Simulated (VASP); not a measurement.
Wanted: the native input for a VASP 6.6.1 run.

| Item | Value |
| --- | --- |
| Task | single point |
| Functional | PBE |
| Potentials or basis | VASP PAW PBE potentials, release 64 (Zr_sv, Cr_pv, O) |
| Cutoff | 600 eV |
| k mesh | 6 × 6 × 6 |
| Occupations | gaussian, width 0.1 eV |
| Spin | collinear spin, ferromagnetic start |
| Starting moments | [0.0, 0.0, 3.0, 0.0, 0.0, 0.0] μB |
| Dipole correction | no |
| Further INCAR settings | ALGO = Normal; EDIFF = 1e-06; NBANDS = 40 |

The structure of Zr2CrO3 lies in POSCAR:

```
Zr2CrO3
1.0
    4.6520422541      0.0000000000      0.0000000000
   -2.3260211270      4.0287867716      0.0000000000
    0.0000000000      0.0000000000      3.5697380843
Zr Cr O
2 1 3
Direct
    0.3333333333      0.6666666667      0.0000000000
    0.6666666667      0.3333333333      0.0000000000
    0.0000000000      0.0000000000      0.0000000000
    0.5000000000      0.0000000000      0.5000000000
    0.5000000000      0.5000000000      0.5000000000
    0.0000000000      0.5000000000      0.5000000000
```

One way to write it, as run:

INCAR

```
PREC = Accurate
ENCUT = 600
EDIFF = 1E-6
ISMEAR = 0
SIGMA = 0.1
LREAL = F
LASPH = T
NELM = 200
ALGO = Normal
ISIF = 2
LWAVE = F
LCHARG = F
ISPIN = 2
MAGMOM = 0 0 3 0 0 0
LORBIT = 11
LMAXMIX = 4
GGA = PE
NBANDS = 40
GGA_COMPAT = F
```

KPOINTS

```
regular mesh
0
Gamma
  6 6 6
```

Potentials or basis: VASP PAW PBE potentials, release 64 (Zr_sv, Cr_pv, O).

Run with:

```bash
$ cat potpaw_PBE.64/Zr_sv/POTCAR potpaw_PBE.64/Cr_pv/POTCAR potpaw_PBE.64/O/POTCAR > POTCAR
$ mpirun -np 1 vasp_std > vasp.out
```

Results of the run:

```json
{"Pressure": "30.3 GPa", "Net moment": "2.97 μB per cell", "Site moments": "Zr -0.20; Cr +3.11; O +0.02 μB", "Valence electrons inside the program's atomic spheres": "Zr 10.10; Cr 10.81; O 5.02"}
```

Caveat: the cell stands under pressure; a cell with one magnetic atom can't hold antiferromagnetic order, which such compounds often take.

It took 2.1 min on 1 thread of Intel(R) Xeon(R) 6975P-C (Granite Rapids), with other jobs on the host, peak memory 0.34 GiB.
